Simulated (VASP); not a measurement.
The system is Ag5SeS4Cl2.

```xyz
12
Lattice="-7.5964 0.0000 0.0000 0.0000 0.0000 6.4163 0.0000 5.7124 3.2081" Properties=species:S:1:pos:R:3 pbc="T T T"
Cl   -3.7982    3.7336    3.9576
Cl   -3.7982    1.9788    7.1657
Ag   -5.9191    2.1823    5.5994
Ag   -1.6773    3.5302    2.3912
Ag   -1.6773    2.1823    5.5994
Ag   -5.9191    3.5302    2.3912
Ag   -3.7982    0.0000    2.5798
S     0.0000    1.6916    1.6676
S     0.0000    4.0209    4.8757
S    -5.8667    0.0000    4.1699
S    -1.7297    0.0000    4.1699
Se    0.0000    0.0000    2.9528
```

| Property | Result |
| --- | --- |
| Program | VASP 6.6.1 |
| Task | relaxation of the atoms |
| Functional | LDA |
| Potentials or basis | VASP PAW LDA potentials, release 64 (Cl, Ag, S, Se) |
| Cutoff | 520 eV |
| k mesh | 3 × 4 × 4 |
| Occupations | methfessel-paxton, width 0.0572 eV |
| Spin | no spin polarisation |

At the start: pressure -2.2 GPa; volume 23.20 Å³/atom.

Problem. How do energy, volume and symmetry change on relaxing?

Solution. Over 32 steps the energy falls by 131.3 meV/atom at a fixed cell; space group Amm2 (No. 38, to 0.1 Å) before and after.

The path:
```csv
step,energy change (eV),largest force (eV/Å),pressure (GPa)
1,0.0000,3.3104,-2.17
2,-1.2759,1.1110,-5.02
3,-1.4759,0.3955,-6.02
4,-1.4774,0.3844,-5.98
5,-1.4773,0.3775,-5.95
6,-1.4978,0.1963,-5.85
7,-1.5162,0.2809,-5.56
8,-1.5310,0.2325,-5.49
9,-1.5522,0.1657,-5.24
10,-1.5661,0.0707,-5.12
11,-1.5678,0.0569,-5.05
12,-1.5696,0.0227,-4.95
13,-1.5696,0.0247,-4.93
14,-1.5702,0.0247,-4.93
15,-1.5708,0.0445,-4.93
16,-1.5711,0.0407,-4.94
17,-1.5717,0.0293,-4.94
18,-1.5714,0.0819,-4.95
19,-1.5718,0.0404,-4.94
20,-1.5723,0.0334,-4.94
21,-1.5731,0.0396,-4.92
22,-1.5725,0.0822,-4.89
23,-1.5733,0.0520,-4.91
24,-1.5739,0.0374,-4.92
25,-1.5747,0.0329,-4.94
26,-1.5752,0.0185,-4.96
27,-1.5754,0.0286,-4.97
28,-1.5754,0.0242,-4.96
29,-1.5756,0.0101,-4.98
30,-1.5757,0.0138,-4.99
31,-1.5757,0.0122,-4.98
32,-1.5757,0.0039,-4.97
```

Final structure:
```yaml
crystal:
  lattice:
    - [-7.59640, 0.00000, 0.00000]
    - [0.00000, 0.00000, 6.41629]
    - [0.00000, 5.71242, 3.20814]
  atoms:
    - { symbol: Cl, position: [0.50000, 0.25821, 0.68127] }
    - { symbol: Cl, position: [0.50000, 0.93948, 0.31873] }
    - { symbol: Ag, position: [0.78427, 0.70273, 0.35910] }
    - { symbol: Ag, position: [0.21573, 0.06184, 0.64090] }
    - { symbol: Ag, position: [0.21573, 0.70273, 0.35910] }
    - { symbol: Ag, position: [0.78427, 0.06184, 0.64090] }
    - { symbol: Ag, position: [0.50000, 0.40584, 0.00000] }
    - { symbol: S, position: [0.00000, 0.06782, 0.36147] }
    - { symbol: S, position: [0.00000, 0.42929, 0.63853] }
    - { symbol: S, position: [0.74839, 0.65955, 0.00000] }
    - { symbol: S, position: [0.25161, 0.65955, 0.00000] }
    - { symbol: Se, position: [0.00000, 0.45731, 0.00000] }
```

Caveat: an odd number of electrons without spin polarisation forces a metal; a magnetic or distorted state may lie lower.

Time and hardware: the LDA relaxation behind this (12 atoms in its input) took 23 min on 4 MPI ranks of Intel Xeon Platinum 8259CL (Skylake/Cascade Lake). Launch command: `mpirun -np 4 vasp_std > vasp.out`. The host was shared with other jobs, which can slow a run.
